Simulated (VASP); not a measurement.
# TiAl (P-6m2) in VASP: vibrations by perturbation theory with PBEsol

Aim: the vibrations by perturbation theory of TiAl with PBEsol.

All numbers are computed with VASP 6.6.1; they aren't measurements. Logs are shortened: lines on timing, memory, paths and dates and some standing lists are left out, and cuts for length are marked.

## (1) The cell of the first run

It takes space group P-6m2 (No. 187, hexagonal). The conventional cell has a = 2.886 Å, b = 2.886 Å, c = 4.709 Å, α = 90.00°, β = 90.00°, γ = 120.00°. Ti (site symmetry -6m2) has 6 Al at 2.88 Å and 6 Ti at 2.89 Å within 3.8 Å. Al (site symmetry -6m2) has 6 Ti at 2.88 Å and 6 Al at 2.89 Å within 3.8 Å.

## (2) Vibrations by perturbation theory, PBEsol

The input, INCAR:

```
ALGO = Normal ; EDIFF = 1E-8
ENCUT = 500 ; GGA = PS
GGA_COMPAT = F ; IBRION = 8
ISIF = 2 ; ISMEAR = -1
LASPH = T ; LCHARG = F
LREAL = F ; LWAVE = F
NBANDS = 14 ; NELM = 120
NSW = 1 ; PREC = Accurate
SIGMA = 0.15
```

The input, KPOINTS:

```
k-points
0
Gamma
  9 9 5
```

The input, POSCAR:

```
TiAl
1.0
    2.8862510435      0.0000000000      0.0000000000
   -1.4431255217      2.4995669958      0.0000000000
    0.0000000000      0.0000000000      4.7090645850
Ti Al
1 1
Direct
    0.0000000000      0.0000000000      0.0000000000
    0.3333333333      0.6666666667      0.5000000000
```

Potentials or basis: VASP PAW PBE potentials, release 64 (Ti_sv, Al).

Launch:

```sh
cat potpaw_PBE.64/Ti_sv/POTCAR potpaw_PBE.64/Al/POTCAR > POTCAR
mpirun -np 1 vasp_std > vasp.out
```

OUTCAR:

```text
EDIFF = 1E-8
   ENCUT = 500
   GGA = PS
   IBRION = 8
   ISIF = 2
   ISMEAR = -1
   LASPH = T
   LREAL = F
   NELM = 120
   NSW = 1
   PREC = Accurate

 ion  position               nearest neighbor table
   1  0.000  0.000  0.000-   2 2.88   2 2.88   2 2.88   2 2.88   2 2.88   2 2.88
   2  0.333  0.667  0.500-   1 2.88   1 2.88   1 2.88   1 2.88   1 2.88   1 2.88

  LATTYP: Found a hexagonal cell.
 ALAT       =     2.8862510435
 C/A-ratio  =     1.6315505873

  Lattice vectors:

 A1 = (   2.8862510435,   0.0000000000,   0.0000000000)
 A2 = (  -1.4431255217,   2.4995669958,   0.0000000000)
 A3 = (   0.0000000000,   0.0000000000,   4.7090645850)

Analysis of symmetry for initial positions (statically):
=====================================================================
 Subroutine PRICEL returns:
 Original cell was already a primitive cell.

 Routine SETGRP: Setting up the symmetry group for a
 hexagonal supercell.

 Subroutine GETGRP returns: Found 12 space group operations
 (whereof 12 operations were pure point group operations)
 out of a pool of 24 trial point group operations.

The static configuration has the point symmetry D_3h.

Analysis of symmetry for dynamics (positions and initial velocities):
=====================================================================
 Subroutine PRICEL returns:
 Original cell was already a primitive cell.

 Routine SETGRP: Setting up the symmetry group for a
 hexagonal supercell.

 Subroutine GETGRP returns: Found 12 space group operations
 (whereof 12 operations were pure point group operations)
 out of a pool of 24 trial point group operations.

The dynamic configuration has the point symmetry D_3h.

 Subroutine INISYM returns: Found 12 space group operations
 (whereof 12 operations are pure point group operations),
 and found     1 'primitive' translations

----------------------------------------------------------------------------------------

[... 567 lines left out ...]
  external PRESSURE =     -45.4346715 kB  Pullay stress =       0.0000000 kB

 VOLUME and BASIS-vectors are now :
 -----------------------------------------------------------------------------
  energy-cutoff  :      500.00
  volume of cell :       33.97
      direct lattice vectors                 reciprocal lattice vectors
     2.886251044  0.000000000  0.000000000     0.346470208  0.200034646  0.000000000
    -1.443125522  2.499566996  0.000000000     0.000000000  0.400069293  0.000000000
     0.000000000  0.000000000  4.709064585     0.000000000  0.000000000  0.212356399

 POSITION                                       TOTAL-FORCE (eV/Angst)
 -----------------------------------------------------------------------------------
      0.00000      0.00000      0.00000        -0.000000     -0.000000      0.000000
     -0.00000      1.66638      2.35453         0.000000      0.000000      0.000000
 -----------------------------------------------------------------------------------
    total drift:                                0.000000      0.000000      0.000000

  FREE ENERGIE OF THE ION-ELECTRON SYSTEM (eV)
  ---------------------------------------------------
  free  energy   TOTEN  =       -12.9961374393 eV

  energy  without entropy=      -12.8350786320  energy(sigma->0) =      -12.91560804

[... ionic steps 2 to 3 ...]

--------------------------------------- Ionic step        4  -------------------------------------------

------------------------ aborting loop because EDIFF is reached ----------------------------------------
[... 11 lines left out ...]
[... ionic steps 8 to 8 ...]

--------------------------------------- Ionic step        9  -------------------------------------------

 Free energy of the ion-electron system (eV)
  ---------------------------------------------------
  ---------------------------------------------------
  free energy    TOTEN  =        -0.01255041 eV

  energy without entropy =       -0.01255041

------------------------ aborting loop because EDIFF is reached ----------------------------------------

 INTERNAL STRAIN TENSOR  FOR ION    2  DIRECTION 3   (eV/Angst):
 -----------------------------------------------------------------------------
    -0.00157 -0.00000 -0.00000
     0.00000 -0.00157  0.00000
     0.00000  0.00000  0.00708

 INTERNAL STRAIN TENSOR FOR ION    2 for displacements in x,y,z  (eV/Angst):
          X           Y           Z          XY          YZ          ZX
  --------------------------------------------------------------------------------
  x     0.00000    -0.00000    -0.00000     2.67261     0.00000     0.00000
  y     2.67261    -2.67261     0.00000    -0.00000     0.00000     0.00000
  z     0.00000     0.00000     0.00000    -0.00000     0.00000    -0.00000

 SECOND DERIVATIVES (NOT SYMMETRIZED)
 ------------------------------------
               1X          1Y          1Z          2X          2Y          2Z
  1X    -1.875140   -0.000000    0.000000    1.875140    0.000000    0.000000
  1Y    -0.000000   -1.875140    0.000000    0.000000    1.875140    0.000000
  1Z    -0.000000    0.000000   -6.134649    0.000000    0.000000    6.134649
  2X     1.884612    0.000000    0.000000   -1.884612   -0.000000    0.000000
  2Y     0.000000    1.884612    0.000000   -0.000000   -1.884612    0.000000
  2Z     0.000000    0.000000    6.132500   -0.000000    0.000000   -6.132500

 Eigenvectors and eigenvalues of the dynamical matrix
 ----------------------------------------------------

   1 f  =    9.320058 THz    58.559655 2PiTHz  310.883688 cm-1    38.544647 meV
             X         Y         Z           dx          dy          dz
      0.000000  0.000000  0.000000    -0.000000    0.000000   -0.600413
     -0.000000  1.666378  2.354532     0.000000    0.000000    0.799690
[... 21 lines left out ...]
   6 f/i=    0.006239 THz     0.039201 2PiTHz    0.208110 cm-1     0.025802 meV
             X         Y         Z           dx          dy          dz
      0.000000  0.000000  0.000000     0.000107    0.800466    0.000000
     -0.000000  1.666378  2.354532     0.000080    0.599378    0.000000

--------------------------------------------------------------------------------------------------------

 ELASTIC MODULI CONTR FROM IONIC RELAXATION (kBar)
 Direction    XX          YY          ZZ          XY          YZ          ZX
 --------------------------------------------------------------------------------
 XX        -166.0438    166.0438      0.0000     -0.0000     -0.0000      0.0000
 YY         166.0438   -166.0439     -0.0000     -0.0000     -0.0000      0.0000
 ZZ           0.0000     -0.0000     -0.0000     -0.0000     -0.0000      0.0000
 XY          -0.0000     -0.0000     -0.0000   -166.0438     -0.0000      0.0000
 YZ          -0.0000     -0.0000     -0.0000     -0.0000     -0.0000      0.0000
 ZX           0.0000      0.0000      0.0000      0.0000      0.0000     -0.0000
 --------------------------------------------------------------------------------
```

stdout:

```text
POSCAR found type information on POSCAR TiAl
 POSCAR found :  2 types and       2 ions
 scaLAPACK will be used
 -----------------------------------------------------------------------------
|                                                                             |
|                                                                             |
|     You enforced a specific xc type in the INCAR file but a different       |
|     I HOPE YOU KNOW WHAT YOU ARE DOING!                                     |
|                                                                             |
 -----------------------------------------------------------------------------

 LDA part: xc-table for (Slater+PW92), standard interpolation
 POSCAR, INCAR and KPOINTS ok, starting setup
 FFT: planning ... GRIDC
 FFT: planning ... GRID_SOFT
 FFT: planning ... GRID
 WAVECAR not read
 entering main loop
 Linear response reoptimize wavefunctions to high precision
 Linear response DOF=           4
 Linear response progress:
 first order change of Fermi-energy   0.22251E-04
 force on displaced ion       1 direction 1 :  -1.875  -0.001   0.000
 Linear response progress:
 first order change of Fermi-energy  -0.68883E-03
 force on displaced ion       1 direction 3 :  -0.000  -0.000  -6.135
 Linear response progress:
 first order change of Fermi-energy   0.51231E-04
 force on displaced ion       2 direction 1 :  -1.885  -0.001   0.000
 Linear response progress:
 first order change of Fermi-energy   0.13109E-02
 force on displaced ion       2 direction 3 :  -0.000   0.000  -6.132
 Linear response finished
```

Wall time 7.1 min (1 thread of Intel Xeon 8481C, shared host); peak memory 0.29 GiB.

Results:

```yaml
Highest_phonon_frequency_at_Γ: 311 cm⁻¹
```

Phonon frequencies in cm⁻¹ (negative: imaginary):
```csv
q point,frequencies
"(0.000, 0.000, 0.000)",0 0 0 172 172 311
```

Caveat: the cell stands under pressure or tension, which shifts response properties; the PAW data sets were made with another functional, which shifts forces and pressure a little.
